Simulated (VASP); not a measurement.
Input of a VASP 6.6.1 run:

File INCAR:

```
SYSTEM = LuH4
PREC = Accurate ; ENCUT = 520
EDIFF = 1E-6 ; ISMEAR = 0
SIGMA = 0.1 ; LREAL = .False.
LASPH = .True. ; NELM = 80
ALGO = Normal ; ISIF = 2
LWAVE = .False. ; LCHARG = .False.
GGA = PE ; NBANDS = 22
```

The input KPOINTS:

```
regular mesh
0
Gamma
  6 6 6
  0 0 0
```

Contents of POSCAR:

```
LuH4
1.0
   -2.3213344500      2.3213344500      2.3213344500
    2.3213344500     -2.3213344500      2.3213344500
    2.3213344500      2.3213344500     -2.3213344500
Lu H
1 4
Direct
    0.0000000000      0.0000000000      0.0000000000
    0.4421129000      0.4421129000      0.4421129000
    0.0000000000      0.0000000000      0.5578871000
    0.0000000000      0.5578871000      0.0000000000
    0.5578871000      0.0000000000      0.0000000000
```

Potentials or basis: VASP PAW PBE potentials, release 64 (Lu, H).

The run is started by

```bash
$ cat potpaw_PBE.64/Lu/POTCAR potpaw_PBE.64/H/POTCAR > POTCAR
$ mpirun -np 1 vasp_std > vasp.out
```

Predict the band gap on the k mesh.

zero (an odd number of electrons rules out a gap without spin polarisation).

What does it give for the pressure?

12.4 GPa.

What does it give for the largest force?

2.759 eV/Å.

Forces in eV/Å, atoms in the order of the input:
```
Lu   0.000  0.000  0.000
H    1.593  1.593  1.593
H   -1.593 -1.593  1.593
H   -1.593  1.593 -1.593
H    1.593 -1.593 -1.593
```

Caveat: the cell stands under pressure; spin-orbit coupling is left out, which moves the levels of the heavy elements; an odd number of electrons without spin polarisation forces a metal; a magnetic or distorted state may lie lower.

The PBE single point behind this (5 atoms in its input) needed 20 s on one MPI rank of Intel Xeon Platinum 8124M (Skylake/Cascade Lake). The host was shared with other jobs.
